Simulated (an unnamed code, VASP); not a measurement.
## One calculation of HfO2, two programs

```
Hf O
1.0
    -5.11500    5.11500    0.00000
     0.00000    5.11500    5.11500
     2.55750    7.67250   -5.11500
Hf O
12 24
Direct
  0.00000 0.00000 0.00000
  0.66667 0.33333 0.33333
  0.33333 0.66667 0.66667
  0.50000 0.50000 0.00000
  0.16667 0.83333 0.33333
  0.83333 0.16667 0.66667
  0.00000 0.50000 0.00000
  0.66667 0.83333 0.33333
  0.33333 0.16667 0.66667
  0.50000 0.00000 0.00000
  0.16667 0.33333 0.33333
  0.83333 0.66667 0.66667
  0.79167 0.33333 0.08333
  0.45833 0.66667 0.41667
  0.12500 0.00000 0.75000
  0.29167 0.83333 0.08333
  0.95833 0.16667 0.41667
  0.62500 0.50000 0.75000
  0.79167 0.83333 0.08333
  0.45833 0.16667 0.41667
  0.12500 0.50000 0.75000
  0.29167 0.33333 0.08333
  0.95833 0.66667 0.41667
  0.62500 0.00000 0.75000
  0.37500 0.00000 0.25000
  0.04167 0.33333 0.58333
  0.70833 0.66667 0.91667
  0.87500 0.50000 0.25000
  0.54167 0.83333 0.58333
  0.20833 0.16667 0.91667
  0.37500 0.50000 0.25000
  0.04167 0.83333 0.58333
  0.70833 0.16667 0.91667
  0.87500 0.00000 0.25000
  0.54167 0.33333 0.58333
  0.20833 0.66667 0.91667
```

Alike in both runs: task single point; functional PBE; k mesh 2 × 2 × 2; occupations gaussian, width 0.05 eV; no spin polarisation.

```csv
,VASP,unnamed code
version,VASP 6.6.1,unnamed code
potentials or method,"VASP PAW PBE potentials, release 64 (Hf_pv, O)","scalar-relativistic, plane waves, PAW"
plane-wave cutoff (eV),520,420
valence electrons in the cell,264,456
```

VASP gave:

* gap on the k mesh at the Fermi level (eV): 3.73

Which values does the unnamed code return?

gap on the k mesh at the Fermi level (eV): 3.72.

VASP's potentials hold 264 valence electrons a cell and the unnamed code's 456, so a difference there can come from the potentials and not from the codes. The unnamed code's warnings: structure snapped to symmetry.

The k mesh is coarse, so the values compare programs but aren't converged. Neither program's run includes spin-orbit coupling.

Time and hardware:

|  | VASP | unnamed code |
| --- | --- | --- |
| wall time | not given | 13 s |
| run on | 1 MPI rank | 4 threads |
| processor | AMD EPYC 7R13 (Zen 3) | Arm Neoverse V1 |
| GPUs | 1 NVIDIA H100 GPU | none |
| launch command | `mpirun -np 1 vasp_std > vasp.out` | `dft run input.yaml --threads 4 --pin off --max-ram 10240MiB --backend cpu --events-out ev --progress --plain --runs-dir out` |

Each time is that of a single run on a shared host, so it is rough. A run may also have computed things that aren't shown. The unnamed code was a development build.
